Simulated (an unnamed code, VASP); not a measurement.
One calculation of Na, two programs

```
Na
1.0
    -2.02531    2.02531    2.02531
     2.02531   -2.02531    2.02531
     2.02531    2.02531   -2.02531
Na
1
Cartesian
  0.0000 0.0000 0.0000
```

Alike in both runs: functional LDA; k mesh 14 × 14 × 14; occupations gaussian, width 0.1 eV; no spin polarisation.

The unnamed code relaxed the structure, and its values are those at the end. VASP's run is a single point on that final structure, the one shown.

|  | VASP | unnamed code |
| --- | --- | --- |
| version | VASP 6.6.1 | unnamed code |
| potentials or method | VASP PAW LDA potentials, release 64 (Na_pv) | scalar-relativistic, plane waves, PAW |
| plane-wave cutoff (eV) | 520 | 420 |
| valence electrons in the cell | 7 | 9 |

|  | VASP | unnamed code | unnamed code less VASP |
| --- | --- | --- | --- |
| gap on the k mesh at the Fermi level (eV) | none | none | - |
| pressure (GPa) | -0.2 | 0.0 | +0.20 |

LDA's correlation is that of Perdew and Zunger in VASP and of Perdew and Wang (1992) in the unnamed code. A gap of «none» marks a metal or a gap that the smearing closes. VASP's potentials hold 7 valence electrons a cell and the unnamed code's 9, so a difference there can come from the potentials and not from the codes.

Time and hardware:

- unnamed code: 1.5 s of wall time on 4 threads of an Intel Xeon at 2.7 GHz, started by `dft run input.yaml --threads 4 --pin off --max-ram 8192MiB --backend cpu --events-out ev --progress --plain --runs-dir out`.

Each run was timed once on a host shared with other jobs, which can slow it. The unnamed code's time covers its whole relaxation, of 2 steps. The unnamed code was a development build. These times show the scale of the cost.
